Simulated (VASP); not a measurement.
A run of VASP 6.6.1 is set up as follows.

The input INCAR:

```
GGA = RE
ISMEAR = 0
SIGMA = 0.03
LWAVE = False
LCHARG = False
ISIF = 0
PREC = Accurate
LASPH = True
LREAL = False
ALGO = Normal
EDIFF = 1E-8
NELM = 120
GGA_COMPAT = False
ENCUT = 550
EFERMI = MIDGAP
NBANDS = 28
ADDGRID = False
```

KPOINTS

```
k-points
0
Gamma
  1 1 1
```

Contents of POSCAR:

```
CsI
1.0
    9.0000000000      0.0000000000      0.0000000000
    0.0000000000      9.0000000000      0.0000000000
    0.0000000000      0.0000000000     13.0000000000
I Cs
1 1
Direct
    0.5014444400      0.5023333300      0.3751080000
    0.5014444400      0.5023333300      0.6301227700
```

Potentials or basis: VASP PAW PBE potentials, release 64 (I, Cs_sv).

Command:

```console
$ cat potpaw_PBE.64/I/POTCAR potpaw_PBE.64/Cs_sv/POTCAR > POTCAR
$ mpirun -np 1 vasp_gam > vasp.out
```

Question: Estimate the largest force.

Answer: 0.112 eV/Å.

Question: Predict the gap between the frontier levels.

Answer: 2.39 eV.

Forces in eV/Å, atoms in the order of the input:
```
I    0.000  0.000 -0.112
Cs   0.000  0.000  0.112
```

Caveat: the PAW data sets were made with another functional, which shifts forces and pressure a little; spin-orbit coupling is left out, which moves the levels of the heavy elements.

The revPBE single point behind this (2 atoms in its input) needed 2.5 min (wall time) on one MPI rank of Intel Xeon Platinum 8259CL (Skylake/Cascade Lake). The host was shared with other jobs, which can slow a run.
